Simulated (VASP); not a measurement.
Write the native input for VASP 6.6.1 that does the following.

- Task: single point
- Functional: PBE
- Potentials or basis: VASP PAW PBE potentials, release 64 (Se, In_d, Te, Bi_d)
- Cutoff: 520 eV
- k mesh: 3 × 3 × 2
- Occupations: gaussian, width 0.1 eV
- Spin: no spin polarisation
- Dipole correction: no
- Further INCAR settings: LREAL = Auto; ALGO = Fast; EDIFF = 1e-07; NBANDS = 139; ISYM = 0

The structure of In5Bi7Te5Se7 lies in POSCAR:

```
In5Bi7Te5Se7
1.0
   -6.3368158839     -6.3428089988     -0.0174801190
   -0.0004175160      6.3595664515      6.3594681570
   -6.2676525834      6.2561668511     -6.2575881785
Se In Te Bi
7 5 5 7
Direct
    0.4993065756      0.4992470063      0.4761178401
    0.9899822114      0.4735063957      0.4842009293
    0.3368998769      0.6693071134      0.1731545133
    0.1715519249      0.8353792722      0.8649520552
    0.9888366437      0.0138066157      0.4848068387
    0.3386159024      0.1656311333      0.1720125022
    0.8330996132      0.1664150893      0.1692882156
    0.3184076834      0.1603381861      0.6588592857
    0.4887295248      0.4937215611      0.0193810529
    0.8430327875      0.6710734608      0.6510184216
    0.3179828618      0.6565192695      0.6588346613
    0.1682329175      0.8335222596      0.3312693500
    0.1695696363      0.3340198089      0.8369488442
    0.6733154526      0.3283056314      0.8391199577
    0.8348420893      0.6664813488      0.1680267729
    0.6735918149      0.8431446811      0.8388416991
    0.5040742307      0.0012435332      0.5015731517
    0.4947652018      0.9970012783      0.0096719706
    0.0085763278      0.0028206910      0.0014492386
    0.8394792345      0.1686754320      0.6618351779
    0.6628582776      0.3282029736      0.3344969786
    0.1628980753      0.3312818625      0.3390800522
    0.0085508765      0.5036304794      1.0019329537
    0.6623935535      0.8315938639      0.3352451205
```

The input as run:

INCAR

```
PREC = Accurate
ENCUT = 520
EDIFF = 1E-7
ISMEAR = 0
SIGMA = 0.1
LREAL = Auto
LASPH = True
NELM = 60
ALGO = Fast
ISIF = 2
LWAVE = False
LCHARG = False
GGA = PE
ISYM = 0
NBANDS = 139
```

KPOINTS

```
Automatic mesh
0
Gamma
  3 3 2
```

Potentials or basis: VASP PAW PBE potentials, release 64 (Se, In_d, Te, Bi_d).

Run with:

```console
$ cat potpaw_PBE.64/Se/POTCAR potpaw_PBE.64/In_d/POTCAR potpaw_PBE.64/Te/POTCAR potpaw_PBE.64/Bi_d/POTCAR > POTCAR
$ mpirun -np 1 vasp_std > vasp.out
```

Results of the run:

```
Pressure               : 0.0 GPa
Largest force          : 0.022 eV/Å
Band gap on the k mesh : zero (bands 121 and 122 overlap by 0.69 eV)
```

Caveat: spin-orbit coupling is left out, which moves the levels of the heavy elements.

Run time: 86 min on 1 thread of Oxide Virtual Turin-like Processor (shared host), peak memory 1.3 GiB.
